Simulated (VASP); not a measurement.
# NaHF2 (R3m) in VASP: notebook

The runs below take NaHF2 through single point, with LDA.

Program: VASP 6.6.1. These are calculated values, not measurements. Logs are shortened: lines on timing, memory, paths and dates and some standing lists are left out, and cuts for length are marked.

### Step 1. The cell of the first run

The structure is trigonal, space group R3m (No. 160). Conventional cell: a = 3.395 Å, b = 3.395 Å, c = 13.712 Å, α = 90.00°, β = 90.00°, γ = 120.00°. Within 3.1 Å of Na (site symmetry 3m) lie 6 F at 2.27 to 2.33 Å and 6 H at 2.93 to 3.10 Å. H (site symmetry 3m) has 1 F at 0.91 Å within 1.2 Å. Within 1.2 Å of F (site symmetry 3m) lie 1 H at 0.91 Å. Within 1.7 Å of F (site symmetry 3m) lie 1 H at 1.25 Å.

### Step 2. Single point, LDA

Input file INCAR:

```
  ALGO = Normal
  EDIFF = 1E-6
  ENCUT = 600
  GGA = CA
  GGA_COMPAT = False
  ISIF = 2
  ISMEAR = -1
  LASPH = True
  LCHARG = False
  LREAL = False
  LWAVE = False
  NBANDS = 19
  NELM = 120
  PREC = Accurate
  SIGMA = 0.005
```

Input file KPOINTS:

```
k-points
0
Gamma
  7 7 7
```

Input file POSCAR:

```
NaHF2
1.0
    1.6972920983      0.9799320498      4.5708320076
   -1.6972920983      0.9799320498      4.5708320076
    0.0000000000     -1.9598640997      4.5708320076
Na H F
1 1 2
Direct
    0.0000000000      0.0000000000      0.0000000000
    0.5082918820      0.5082918820      0.5082918820
    0.5746269380      0.5746269380      0.5746269380
    0.4170811800      0.4170811800      0.4170811800
```

Potentials or basis: VASP PAW LDA potentials, release 64 (Na_pv, H, F).

Command:

```console
$ cat potpaw_LDA.64/Na_pv/POTCAR potpaw_LDA.64/H/POTCAR potpaw_LDA.64/F/POTCAR > POTCAR
$ mpirun -np 1 vasp_std > vasp.out
```

OUTCAR:

```text
EDIFF = 1E-6
   ENCUT = 600
   GGA = CA
   ISIF = 2
   ISMEAR = -1
   LASPH = True
   LREAL = False
   NELM = 120
   PREC = Accurate

 ion  position               nearest neighbor table
   1  0.000  0.000  0.000-   4 2.27   4 2.27   4 2.27   3 2.33   3 2.33   3 2.33
   2  0.508  0.508  0.508-   3 0.91   4 1.25
   3  0.575  0.575  0.575-   2 0.91   1 2.33   1 2.33   1 2.33
   4  0.417  0.417  0.417-   2 1.25   1 2.27   1 2.27   1 2.27

  LATTYP: Found a trigonal (rhomboedric) cell.
 ALAT       =     4.9732858887
 COS(alpha) =     0.7670534280

  Lattice vectors:

 A1 = (   1.6972920983,   0.9799320498,   4.5708320076)
 A2 = (  -1.6972920983,   0.9799320498,   4.5708320076)
 A3 = (   0.0000000000,  -1.9598640997,   4.5708320076)

Analysis of symmetry for initial positions (statically):
=====================================================================
 Subroutine PRICEL returns:
 Original cell was already a primitive cell.

 Routine SETGRP: Setting up the symmetry group for a
 trigonal (rhombohedral) supercell.

 Subroutine GETGRP returns: Found  6 space group operations
 (whereof  6 operations were pure point group operations)
 out of a pool of 12 trial point group operations.

The static configuration has the point symmetry C_3v.

Analysis of symmetry for dynamics (positions and initial velocities):
=====================================================================
 Subroutine PRICEL returns:
 Original cell was already a primitive cell.

 Routine SETGRP: Setting up the symmetry group for a
 trigonal (rhombohedral) supercell.

 Subroutine GETGRP returns: Found  6 space group operations
 (whereof  6 operations were pure point group operations)
 out of a pool of 12 trial point group operations.

The dynamic configuration has the point symmetry C_3v.

 Subroutine INISYM returns: Found  6 space group operations
 (whereof  6 operations are pure point group operations),
 and found     1 'primitive' translations

----------------------------------------------------------------------------------------

                                     Primitive cell

  volume of cell :      45.6141

  direct lattice vectors                    reciprocal lattice vectors
     1.697292098  0.979932050  4.570832008     0.294586890  0.170079820  0.072926183
    -1.697292098  0.979932050  4.570832008    -0.294586890  0.170079820  0.072926183
     0.000000000 -1.959864100  4.570832008     0.000000000 -0.340159640  0.072926183

  length of vectors
     4.973285889  4.973285889  4.973285889     0.347889076  0.347889076  0.347889076

  position of ions in fractional coordinates (direct lattice)
     0.000000000  0.000000000  0.000000000
     0.508291882  0.508291882  0.508291882
     0.574626938  0.574626938  0.574626938
     0.417081180  0.417081180  0.417081180

  ion indices of the primitive-cell ions
   primitive index   ion index
                 1           1
                 2           2
                 3           3
                 4           4

----------------------------------------------------------------------------------------

 KPOINTS: k-points

Automatic generation of k-mesh.
 Grid dimensions read from file:
 generate k-points for:    7    7    7

 Generating k-lattice:

  Cartesian coordinates                     Fractional coordinates (reciprocal lattice)
     0.042083841  0.024297117  0.010418026     0.142857143 -0.000000000 -0.000000000
    -0.042083841  0.024297117  0.010418026    -0.000000000  0.142857143 -0.000000000
     0.000000000 -0.048594234  0.010418026     0.000000000  0.000000000  0.142857143

  Length of vectors
     0.049698439  0.049698439  0.049698439

  Shift w.r.t. Gamma in fractional coordinates (k-lattice)
     0.000000000  0.000000000  0.000000000

 Subroutine IBZKPT returns following result:
 ===========================================

 Found     44 irreducible k-points:

 Following reciprocal coordinates:
            Coordinates               Weight
  0.000000  0.000000  0.000000      1.000000
  0.142857  0.000000 -0.000000      6.000000
  0.285714 -0.000000 -0.000000      6.000000
  0.428571 -0.000000  0.000000      6.000000
  0.142857  0.142857 -0.000000      6.000000
  0.285714  0.142857 -0.000000     12.000000
[... 16 lines left out ...]
  0.285714  0.285714  0.142857      6.000000
  0.428571  0.285714  0.142857     12.000000
 [... further k-points ...]
   k-points           NKPTS =     44   k-points in BZ     NKDIM =     44   number of bands    NBANDS=     19
   number of dos      NEDOS =    301   number of ions     NIONS =      4
   total plane-waves  NPLWV =  64000
   dimension x,y,z NGX =    40 NGY =   40 NGZ =   40
   dimension x,y,z NGXF=    80 NGYF=   80 NGZF=   80
   ions per type =               1   1   2
   NGX,Y,Z   is equivalent  to a cutoff of  13.37, 13.37, 13.37 a.u.
   NGXF,Y,Z  is equivalent  to a cutoff of  26.74, 26.74, 26.74 a.u.
 SYSTEM =  unknown system
   PREC   = accura    normal or accurate (medium, high low for compatibility)
   ISTART =      0    job   : 0-new  1-cont  2-samecut
   ICHARG =      2    charge: 1-file 2-atom 10-const
   ISPIN  =      1    spin polarized calculation?
   LNONCOLLINEAR =      F non collinear calculations
   LSORBIT =      F    spin-orbit coupling
   LASPH  =      T    aspherical Exc in radial PAW
   ENCUT  =  600.0 eV  44.10 Ry    6.64 a.u.   9.93  9.93  9.93*2*pi/ulx,y,z
   NELM   =    120;   NELMIN=  2; NELMDL= -5     # of ELM steps
   EDIFF  = 0.1E-05   stopping-criterion for ELM
   LREAL  =      F    real-space projection
   EDIFFG = 0.1E-04   stopping-criterion for IOM
   NSW    =      0    number of steps for IOM
   IBRION =     -1    ionic relax: 0-MD 1-quasi-New 2-CG
   NFREE  =      0    steps in history (QN), initial steepest desc. (CG)
   ISIF   =      2    stress and relaxation
   ISYM   =      2    0-nonsym 1-usesym 2-fastsym
   POTIM  = 0.5000    time-step for ionic-motion
   TEBEG  =    0.0;   TEEND  =   0.0 temperature during run
   PSTRESS=    0.0 pullay stress
   NELECT =      22.0000    total number of electrons
   NUPDOWN=      -1.0000    fix difference up-down
   EMIN   =  10.00;   EMAX   =-10.00  energy-range for DOS
   EFERMI =   0.00;   METHOD = LEGACY
   ISMEAR =    -1;   SIGMA  =   0.01  broadening in eV -4-tet -1-fermi 0-gaus
   EFERMI_NEDOS =   21; number of points for ismear=-14 and -15
   IALGO  =     38    algorithm
   IMIX   =      4    mixing-type and parameters
     AMIX     =   0.40;   BMIX     =  1.00
     AMIX_MAG =   1.60;   BMIX_MAG =  1.00
  volume/ion in A,a.u.               =      11.40        76.95
  Fermi-wavevector in a.u.,A,eV,Ry     =   1.283855  2.426134 22.426267  1.648284
  Thomas-Fermi vector in A             =   2.416083
   LORBIT       =      0    0 simple, 1 ext, 2 COOP (PROOUT), +10 PAW based schemes
   GGA     = CA    functional components
   LHFCALC =     F    Hartree Fock is set to
   AEXX    =    0.0000 exact exchange contribution
   IVDW    =     0    specifies the selected vdW correction
   LEPSILON=     F    determine dielectric tensor
   LRPA    =     F    only Hartree local field effects (RPA)
 non-spin polarized calculation
  energy-cutoff  :      600.00
  volume of cell :       45.61
 maximum number of plane-waves:      1539
   NGX = 19   NGY = 19   NGZ = 19

 number of electron      22.0000003 magnetization

 Free energy of the ion-electron system (eV)
  ---------------------------------------------------
  ext. energy  EPLUGINS =         0.00000000
  ---------------------------------------------------
  free energy    TOTEN  =       -18.22634267 eV

  energy without entropy =      -18.22634267  energy(sigma->0) =      -18.22634267

 E-fermi :  -3.3517     XC(G=0):  -9.0188

 val. band max:       -3.5247489379   @ k =   0.4286   0.4286   0.4286
 cond. band min:       2.7200668063   @ k =   0.0000   0.0000   0.0000
 fundamental gap:      6.2448157442
 Fermi energy:        -3.3516765705

 k-point     1 :       0.0000    0.0000    0.0000
  band No.  band energies     occupation
      1     -25.7570      2.00000
      2     -22.7807      2.00000
      3     -22.3376      2.00000
      4     -22.3376      2.00000
      5     -21.8041      2.00000
      6      -9.9404      2.00000
[... 11 lines left out ...]
     18      17.2451      0.00000
     19      17.2451      0.00000

 k-point     2 :       0.1429    0.0000   -0.0000
  band No.  band energies     occupation
      1     -25.7468      2.00000
      2     -22.7586      2.00000
      3     -22.3418      2.00000
      4     -22.3396      2.00000
      5     -21.8246      2.00000
      6      -9.8806      2.00000
[... 11 lines left out ...]
     18      16.4683      0.00000
     19      16.7740      0.00000

 k-point     3 :       0.2857   -0.0000   -0.0000
  band No.  band energies     occupation
      1     -25.7238      2.00000
      2     -22.7014      2.00000
      3     -22.3513      2.00000
      4     -22.3506      2.00000
      5     -21.8716      2.00000
      6      -9.7431      2.00000
[... 11 lines left out ...]
     18      16.0786      0.00000
     19      16.2430      0.00000

 k-point     4 :       0.4286   -0.0000    0.0000
  band No.  band energies     occupation
      1     -25.7053      2.00000
      2     -22.6421      2.00000
      3     -22.3726      2.00000
      4     -22.3589      2.00000
      5     -21.9094      2.00000
      6      -9.6287      2.00000
[... 11 lines left out ...]
     18      15.8720      0.00000
     19      16.0073      0.00000

 k-point     5 :       0.1429    0.1429   -0.0000
  band No.  band energies     occupation
      1     -25.7451      2.00000
      2     -22.7598      2.00000
      3     -22.3418      2.00000
      4     -22.3400      2.00000
      5     -21.8275      2.00000
      6      -9.8557      2.00000
[... 11 lines left out ...]
     18      16.0112      0.00000
     19      17.3990      0.00000
[... 334 lines left out ...]
      2     -22.6952      2.00000
      3     -22.3768      2.00000
      4     -22.3590      2.00000
      5     -21.8555      2.00000
      6      -9.6382      2.00000
[... 11 lines left out ...]
     18      15.4801      0.00000
     19      16.1863      0.00000

 k-point    22 :      -0.1429    0.1429    0.1429
  band No.  band energies     occupation
      1     -25.7200      2.00000
      2     -22.7345      2.00000
      3     -22.3556      2.00000
      4     -22.3514      2.00000
      5     -21.8341      2.00000
      6      -9.7597      2.00000
[... 11 lines left out ...]
     18      15.5269      0.00000
     19      16.6341      0.00000

 k-point    23 :       0.2857    0.2857    0.1429
  band No.  band energies     occupation
      1     -25.7396      2.00000
      2     -22.7362      2.00000
      3     -22.3419      2.00000
      4     -22.3383      2.00000
      5     -21.8765      2.00000
      6      -9.7038      2.00000
[... 11 lines left out ...]
     18      15.6504      0.00000
     19      17.6902      0.00000

 k-point    24 :       0.4286    0.2857    0.1429
  band No.  band energies     occupation
      1     -25.7165      2.00000
      2     -22.7477      2.00000
      3     -22.3547      2.00000
      4     -22.3377      2.00000
      5     -21.8638      2.00000
      6      -9.6085      2.00000
[... 11 lines left out ...]
     18      16.2054      0.00000
     19      16.6095      0.00000

 [... further k-points ...]
[... 5 lines left out ...]
  --------------------------------------------------------------------------------------
  -------------------------------------------------------------------------------------
  Total       -0.6964349     -0.6964349      7.0996408      0.0000000     -0.0000000      0.0000000
  in kB      -24.4620064    -24.4620064    249.3721208      0.0000000     -0.0000000      0.0000000
  external PRESSURE =      66.8160360 kB  Pullay stress =       0.0000000 kB

 VOLUME and BASIS-vectors are now :
 -----------------------------------------------------------------------------
  energy-cutoff  :      600.00
  volume of cell :       45.61
      direct lattice vectors                 reciprocal lattice vectors
     1.697292098  0.979932050  4.570832008     0.294586890  0.170079820  0.072926183
    -1.697292098  0.979932050  4.570832008    -0.294586890  0.170079820  0.072926183
     0.000000000 -1.959864100  4.570832008     0.000000000 -0.340159640  0.072926183

 POSITION                                       TOTAL-FORCE (eV/Angst)
 -----------------------------------------------------------------------------------
      0.00000      0.00000      0.00000         0.000000     -0.000000      0.294211
      0.00000     -0.00000      6.96995         0.000000      0.000000     -5.994078
      0.00000     -0.00000      7.87957         0.000000     -0.000000      7.280748
      0.00000     -0.00000      5.71922         0.000000      0.000000     -1.580881
 -----------------------------------------------------------------------------------
    total drift:                               -0.000000     -0.000000      0.002144

  FREE ENERGIE OF THE ION-ELECTRON SYSTEM (eV)
  ---------------------------------------------------
  free  energy   TOTEN  =       -18.2263426741 eV

  energy  without entropy=      -18.2263426741  energy(sigma->0) =      -18.22634267
```

Wall time 57 s (1 thread of Intel Xeon 8481C, shared host); peak memory 0.21 GiB.

Results:

```yaml
Free_energy: -18.2263 eV
Pressure: 6.7 GPa
Largest_force: 7.281 eV/Å
Band_gap_on_the_k_mesh: 6.24 eV (least direct gap 6.32 eV)
```

Forces on the atoms (eV/Å):
```
Na   0.000  0.000  0.294
H    0.000  0.000 -5.994
F    0.000  0.000  7.281
F    0.000  0.000 -1.581
```

Stress tensor (GPa, compression positive):
```
-2.45  0.00  0.00
 0.00 -2.45  0.00
 0.00  0.00 24.94
```

Levels at points of the mesh, in eV from the valence-band top:
```csv
k point,band 9,band 10,band 11,band 12,band 13,band 14
"(0.00, 0.00, 0.00)",-0.39,-0.07,-0.07,6.24,12.48,13.20
```

Caveat: the stress differs along the axes, from -2 to 25 GPa; forces of over 1 eV/Å act on the atoms, so gaps and moduli don't describe the material at rest. A k mesh can miss the band edges.

### Step 3. Single point, LDA

Input file INCAR:

```
SYSTEM = NaHF2
PREC = Accurate ; ENCUT = 600
EDIFF = 1E-6 ; ISMEAR = -1
SIGMA = 0.03 ; LREAL = .FALSE.
LASPH = .TRUE. ; NELM = 120
ALGO = Normal ; ISIF = 2
LWAVE = .FALSE. ; LCHARG = .FALSE.
GGA = CA ; NBANDS = 19
GGA_COMPAT = .FALSE.
```

Input file KPOINTS:

```
regular mesh
0
G
  10 10 10
  0 0 0
```

POSCAR is that of step 2.

Potentials or basis: VASP PAW LDA potentials, release 64 (Na_pv, H, F).

Command:

```console
$ cat potpaw_LDA.64/Na_pv/POTCAR potpaw_LDA.64/H/POTCAR potpaw_LDA.64/F/POTCAR > POTCAR
$ mpirun -np 1 vasp_std > vasp.out
```

OUTCAR:

```text
SYSTEM = NaHF2
   PREC = Accurate
   ENCUT = 600
   EDIFF = 1E-6
   ISMEAR = -1
   LREAL = .FALSE.
   LASPH = .TRUE.
   NELM = 120
   ISIF = 2
   GGA = CA

 ion  position               nearest neighbor table
   1  0.000  0.000  0.000-   4 2.27   4 2.27   4 2.27   3 2.33   3 2.33   3 2.33
   2  0.508  0.508  0.508-   3 0.91   4 1.25
   3  0.575  0.575  0.575-   2 0.91   1 2.33   1 2.33   1 2.33
   4  0.417  0.417  0.417-   2 1.25   1 2.27   1 2.27   1 2.27

  LATTYP: Found a trigonal (rhomboedric) cell.
 ALAT       =     4.9732858887
 COS(alpha) =     0.7670534280

  Lattice vectors:

 A1 = (   1.6972920983,   0.9799320498,   4.5708320076)
 A2 = (  -1.6972920983,   0.9799320498,   4.5708320076)
 A3 = (   0.0000000000,  -1.9598640997,   4.5708320076)

Analysis of symmetry for initial positions (statically):
=====================================================================
 Subroutine PRICEL returns:
 Original cell was already a primitive cell.

[... 165 lines left out ...]
  ---------------------------------------------------
  ext. energy  EPLUGINS =         0.00000000
  ---------------------------------------------------
  free energy    TOTEN  =       -18.22630942 eV

  energy without entropy =      -18.22630942  energy(sigma->0) =      -18.22630942

 E-fermi :  -2.8852     XC(G=0):  -9.0188

 val. band max:       -3.5211090139   @ k =   0.5000   0.5000   0.5000
 cond. band min:       2.7200668123   @ k =   0.0000   0.0000   0.0000
 fundamental gap:      6.2411758262
 Fermi energy:        -2.8851546389

 k-point     1 :       0.0000    0.0000    0.0000
  band No.  band energies     occupation
      1     -25.7570      2.00000
      2     -22.7807      2.00000
      3     -22.3376      2.00000
      4     -22.3376      2.00000
      5     -21.8040      2.00000
      6      -9.9404      2.00000
[... 505 lines left out ...]
      6      -9.6032      2.00000
[... 11 lines left out ...]
     18      16.0817      0.00000
     19      16.3969      0.00000

 [... further k-points ...]
[... 5 lines left out ...]
  --------------------------------------------------------------------------------------
  -------------------------------------------------------------------------------------
  Total       -0.6966084     -0.6966084      7.0993045     -0.0000000     -0.0000000      0.0000000
  in kB      -24.4680976    -24.4680976    249.3603075     -0.0000000     -0.0000000      0.0000000
  external PRESSURE =      66.8080375 kB  Pullay stress =       0.0000000 kB

 VOLUME and BASIS-vectors are now :
 -----------------------------------------------------------------------------
  energy-cutoff  :      600.00
  volume of cell :       45.61
      direct lattice vectors                 reciprocal lattice vectors
     1.697292098  0.979932050  4.570832008     0.294586890  0.170079820  0.072926183
    -1.697292098  0.979932050  4.570832008    -0.294586890  0.170079820  0.072926183
     0.000000000 -1.959864100  4.570832008     0.000000000 -0.340159640  0.072926183

 POSITION                                       TOTAL-FORCE (eV/Angst)
 -----------------------------------------------------------------------------------
      0.00000      0.00000      0.00000         0.000000     -0.000000      0.294228
      0.00000     -0.00000      6.96995         0.000000      0.000000     -5.994113
      0.00000     -0.00000      7.87957         0.000000     -0.000000      7.280784
      0.00000     -0.00000      5.71922         0.000000      0.000000     -1.580898
 -----------------------------------------------------------------------------------
    total drift:                                0.000000     -0.000000      0.002050

  FREE ENERGIE OF THE ION-ELECTRON SYSTEM (eV)
  ---------------------------------------------------
  free  energy   TOTEN  =       -18.2263094198 eV

  energy  without entropy=      -18.2263094198  energy(sigma->0) =      -18.22630942
```

OSZICAR:

```text
N       E                     dE             d eps       ncg     rms          rms(c)
DAV:   1     0.210664991497E+03    0.21066E+03   -0.13004E+04  4458   0.140E+03
DAV:   2    -0.442269553900E+01   -0.21509E+03   -0.20374E+03  4697   0.395E+02
DAV:   3    -0.195315780671E+02   -0.15109E+02   -0.15048E+02  5251   0.102E+02
DAV:   4    -0.197284131995E+02   -0.19684E+00   -0.19674E+00  5338   0.123E+01
DAV:   5    -0.197308053701E+02   -0.23922E-02   -0.23921E-02  5173   0.132E+00    0.722E+00
DAV:   6    -0.183022783395E+02    0.14285E+01   -0.47712E+00  4986   0.163E+01    0.233E+00
DAV:   7    -0.182525098974E+02    0.49768E-01   -0.71513E-02  4898   0.241E+00    0.143E+00
DAV:   8    -0.182256983360E+02    0.26812E-01   -0.33488E-02  5512   0.240E+00    0.151E-01
DAV:   9    -0.182261027378E+02   -0.40440E-03   -0.41610E-03  4930   0.474E-01    0.897E-02
DAV:  10    -0.182262967398E+02   -0.19400E-03   -0.39990E-04  4957   0.208E-01    0.367E-02
DAV:  11    -0.182263090870E+02   -0.12347E-04   -0.99223E-05  5290   0.975E-02    0.123E-02
DAV:  12    -0.182263091416E+02   -0.54667E-07   -0.13338E-05  5287   0.337E-02    0.656E-03
DAV:  13    -0.182263094198E+02   -0.27816E-06   -0.34208E-06  4970   0.179E-02
   1 F= -.18226309E+02 E0= -.18226309E+02  d E =-.333378E-10
```

Run time: 2.2 min. Hardware: 1 thread of Intel Xeon 8481C, shared host; peak memory 0.26 GiB.

What came out:

| Quantity | Value |
| --- | --- |
| Free energy | -18.2263 eV |
| Pressure | 6.7 GPa |
| Largest force | 7.281 eV/Å |
| Band gap on the k mesh | 6.24 eV (least direct gap 6.32 eV) |

Forces in eV/Å, atoms in the order of the input:
```
Na   0.000  0.000  0.294
H    0.000  0.000 -5.994
F    0.000  0.000  7.281
F    0.000  0.000 -1.581
```

Stress tensor (GPa, compression positive):
```
-2.45  0.00  0.00
 0.00 -2.45  0.00
 0.00  0.00 24.94
```

Caveat: the stress differs along the axes, from -2 to 25 GPa; forces of over 1 eV/Å act on the atoms, so gaps and moduli don't describe the material at rest. A k mesh can miss the band edges.

(Continued in part 2 of 2.)
